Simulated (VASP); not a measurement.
Here is a VASP 6.6.1 calculation.

INCAR

```
ALGO = Fast
EDIFF = 1E-7
ENCUT = 520
GGA = PE
ISIF = 2
ISMEAR = 0
LASPH = True
LCHARG = False
LREAL = False
LWAVE = False
NBANDS = 52
NELM = 100
PREC = Accurate
SIGMA = 0.2
```

KPOINTS

```
k-points
0
Gamma
  8 8 8
```

Contents of POSCAR:

```
Hf2Ti3N5
1.0
    0.0003404019     -3.1109653930      0.0009829250
    3.1106996880     -0.0003404508      0.0000499288
   -1.5553524573      1.5521014309     10.9474624550
Hf Ti N
2 3 5
Direct
    0.1947398731      0.1947534409      0.3894933387
    0.8052019342      0.8052402837      0.6105015649
    0.0000378912     -0.0000266007      0.0000036900
    0.5935377996      0.5934814966      0.1869582988
    0.4064826545      0.4065599682      0.8130447674
    0.0957375067      0.0957162119      0.1914171603
    0.6976931441      0.6977144986      0.3954164427
    0.3022587968      0.3022831226      0.6045793069
    0.9042892412      0.9042867595      0.8085805079
    0.5000211587      0.4999908187      0.0000049224
```

Potentials or basis: VASP PAW PBE potentials, release 64 (Hf_pv, Ti_sv, N).

Command:

```sh
$ cat potpaw_PBE.64/Hf_pv/POTCAR potpaw_PBE.64/Ti_sv/POTCAR potpaw_PBE.64/N/POTCAR > POTCAR
$ mpirun -np 1 vasp_std > vasp.out
```

(1) Predict the pressure.

(2) Estimate the largest force.

Results:

(1) -0.7 GPa.

(2) 0.088 eV/Å.

Caveat: an odd number of electrons without spin polarisation forces a metal; a magnetic or distorted state may lie lower.

The PBE single point behind this (10 atoms in its input) needed 2.3 h (wall time) on one MPI rank of virtual AMD Turin. The host was shared with other jobs, which can slow a run.
